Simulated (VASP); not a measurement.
Set up this calculation in VASP 6.6.1, as the native input.

```yaml
Task: relaxation of cell and atoms
Functional: PBEsol
Potentials_or_basis: VASP PAW PBE potentials, release 64 (Ta_pv, N)
Cutoff: 600 eV
k_mesh: 15 × 15 × 15
Occupations: fermi-dirac, width 0.08 eV
Spin: no spin polarisation
Dipole_correction: no
Further_INCAR_settings: ALGO = Normal; EDIFF = 1e-07; IBRION = 2; EDIFFG = -0.005; NSW = 60; ISIF = 3
```

The structure of TaN (rocksalt type) lies in POSCAR:

```
TaN
1.0
    0.0000000000      2.1544346900      2.1544346900
    2.1544346900      0.0000000000      2.1544346900
    2.1544346900      2.1544346900      0.0000000000
Ta N
1 1
Direct
    0.0000000000      0.0000000000      0.0000000000
    0.5000000000      0.5000000000      0.5000000000
```

One way to write it, as run:

INCAR

```
SYSTEM = TaN
PREC = Accurate
ENCUT = 600
EDIFF = 1E-7
ISMEAR = -1
SIGMA = 0.08
LREAL = .FALSE.
LASPH = .TRUE.
NELM = 120
ALGO = Normal
ISIF = 3
LWAVE = .FALSE.
LCHARG = .FALSE.
GGA = PS
IBRION = 2
NSW = 60
EDIFFG = -0.005
GGA_COMPAT = .FALSE.
NELMIN = 4
```

KPOINTS

```
Automatic mesh
0
G
  15 15 15
  0 0 0
```

Potentials or basis: VASP PAW PBE potentials, release 64 (Ta_pv, N).

Launch:

```console
$ cat potpaw_PBE.64/Ta_pv/POTCAR potpaw_PBE.64/N/POTCAR > POTCAR
$ mpirun -np 1 vasp_std > vasp.out
```

Results of the run:

The relaxed volume is 10.50 Å³/atom. The relaxed cell is a = 3.097 Å, b = 3.097 Å, c = 3.097 Å, α = 60.00°, β = 60.00°, γ = 60.00°. The space group after relaxing (to 0.1 Å) is Fm-3m (No. 225) and the energy gained by relaxing is 28.9 meV/atom. The ionic steps are 4. The pressure after relaxing is -0.1 GPa and the band gap on the k mesh is zero (bands 8 and 9 overlap by 4.02 eV).

Caveat: the highest band is partly filled, so the run has too few bands; the PAW data sets were made with another functional, which shifts forces and pressure a little; spin-orbit coupling is left out, which moves the levels of the heavy elements.

Wall time 89 s on 1 thread of Intel Xeon 8481C, with other jobs on the host, peak memory 0.18 GiB.
